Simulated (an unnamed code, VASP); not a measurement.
**Re in VASP and in the unnamed code**

```
CELL_PARAMETERS angstrom
-0.00988 1.97500 1.97500
1.97500 -0.00988 1.97500
1.96513 1.96513 0.00000
ATOMIC_POSITIONS crystal
Re 0.00000 0.00000 0.00000
```

Change from the starting cell: strain -0.0100 x Voigt [0, 0, 0, 0, 0, 1], atoms carried along.

Alike in both runs: task single point; functional PBEsol; k mesh 20 × 20 × 20; occupations gaussian, width 0.15 eV; no spin polarisation.

|  | VASP | unnamed code |
| --- | --- | --- |
| version | VASP 6.6.1 | unnamed code |
| potentials or method | VASP PAW PBE potentials, release 64 (Re) | scalar-relativistic, plane waves, PAW |
| plane-wave cutoff (eV) | 520 | 420 |
| valence electrons in the cell | 7 | 15 |

|  | VASP | unnamed code | unnamed code less VASP |
| --- | --- | --- | --- |
| gap on the k mesh at the Fermi level (eV) | none | none | - |
| pressure (GPa) | -19.0 | -18.5 | +0.50 |
| traceless stress, the component that is largest in VASP (GPa) | 1.96 | 1.99 | +0.023 |

VASP's potentials were made for PBE, not for PBEsol. A gap of «none» marks a metal or a gap that the smearing closes. With one functional, cell and mesh, what is left measures potentials, basis and numerics. VASP's potentials hold 7 valence electrons a cell and the unnamed code's 15, so a difference there can come from the potentials and not from the codes.

Spin-orbit coupling is off throughout.

Run times:

|  | VASP | unnamed code |
| --- | --- | --- |
| wall time | not given | 11 s |
| run on | 1 core | 1 thread |
| processor | Intel Xeon 6975P-C (Granite Rapids) | Arm Neoverse V1 |
| launch command | `mpirun -np 1 vasp_std > vasp.out` | `dft run input.yaml --threads 1 --pin off --max-ram 2560MiB --backend cpu --events-out ev --progress --plain --runs-dir out` |

Each time is that of a single run on a shared host, so it is rough. A time includes anything else that the run computed. The unnamed code was a development build. These times show the scale of the cost.
